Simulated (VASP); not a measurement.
Runs of VASP 6.6.1 on PbS. The structure is that of space group Fm-3m (No. 225), or close to it. The cells are those of the table. 

```tsv
cell	gap on the mesh (eV)	pressure (GPa)
a = 4.197 Å, angles 60.0°, 2 atoms	0.37	(b)
a = 4.194 Å, angles 60.0°, 2 atoms	0.36	0.0
a = 4.112 Å, angles 60.0°, 2 atoms	0.12	(c)
a = 4.280 Å, angles 60.0°, 2 atoms	0.57	(a)
a = 4.239 Å, angles 60.0°, 2 atoms	0.48	-1.7
```

Alike in all rows: task single point; level PBE+D3(BJ); potentials or basis VASP PAW PBE potentials, release 64 (Pb_d, S); no spin polarisation; k mesh 10 × 10 × 10; cutoff (eV) 500; smearing gaussian 0.02 eV.

Q: Fill in the values left out.

A: (a) -3.0; (b) -0.1; (c) 3.9.

Caveats: spin-orbit coupling is left out, which moves the levels of the heavy elements; the cell stands under pressure (at least some runs); the cell stands under tension (at least some runs).

A k mesh can miss the band edges, and the runs leave out spin-orbit coupling on Pb.

Time and hardware: 5 timed runs behind this (PBE+D3(BJ) single point; inputs of 2 atoms) took 22 to 35 s of wall time each (median 30 s), on one MPI rank of Intel Xeon (Emerald Rapids) or Intel Xeon 8481C. Launch command: `mpirun -np 1 vasp_std > vasp.out`. The hosts were shared, so the times are rough.
